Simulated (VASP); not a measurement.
## LaAl2N3: single point with PBE

LaAl2N3:

```xyz
6
Lattice="-1.7720 1.7720 6.5632 1.7720 -1.7720 6.5632 1.7720 1.7720 -6.5632" Properties=species:S:1:pos:R:3 pbc="T T T"
La    0.0000    0.0000    0.0000
N     0.0000    0.0000   10.7173
N     0.0000    0.0000    2.4092
N     0.0000    0.0000    6.5632
Al    0.0000    0.0000    4.3107
Al    0.0000    0.0000    8.8158
```

- Program: VASP 6.6.1
- Task: single point
- Functional: PBE
- Potentials or basis: VASP PAW PBE potentials, release 64 (La, N, Al)
- Cutoff: 520 eV
- k mesh: 8 × 8 × 8
- Occupations: fermi-dirac, width 0.02 eV
- Spin: no spin polarisation

```yaml
Pressure: -8.3 GPa
Largest_force: 0.379 eV/Å
Band_gap_on_the_k_mesh: 0.01 eV (least direct gap 0.46 eV)
```

Forces on the atoms (eV/Å):
```
La   0.000  0.000  0.000
N    0.000  0.000 -0.076
N    0.000  0.000  0.076
N    0.000  0.000  0.000
Al   0.000  0.000 -0.379
Al   0.000  0.000  0.379
```

Stress tensor (GPa, compression positive):
```
 -6.79   0.00   0.00
  0.00  -6.79   0.00
  0.00   0.00 -11.43
```

Levels at points of the mesh, in eV from the valence-band top:
```csv
k point,band 14,band 15,band 16,band 17,band 18,band 19
"(0.00, 0.00, 0.00)",-0.84,-0.44,-0.44,0.01,0.76,3.57
"(0.50, 0.00, 0.00)",-1.38,-1.20,-1.12,2.35,3.63,3.82
"(0.50, 0.50, 0.00)",-1.81,-0.06,0.00,1.59,2.16,3.34
"(0.50, 0.50, 0.50)",-0.90,-0.72,-0.72,0.70,1.83,2.45
```

Wall time 6.2 min on 1 thread of Intel(R) Xeon(R) 6975P-C (Granite Rapids), on a shared host, peak memory 0.47 GiB.

Caveat: the cell stands under tension; the smearing spreads over this small gap; semilocal functionals underestimate gaps, and a narrow one can read as zero; spin-orbit coupling is left out, which moves the levels of the heavy elements. A k mesh can miss the band edges.
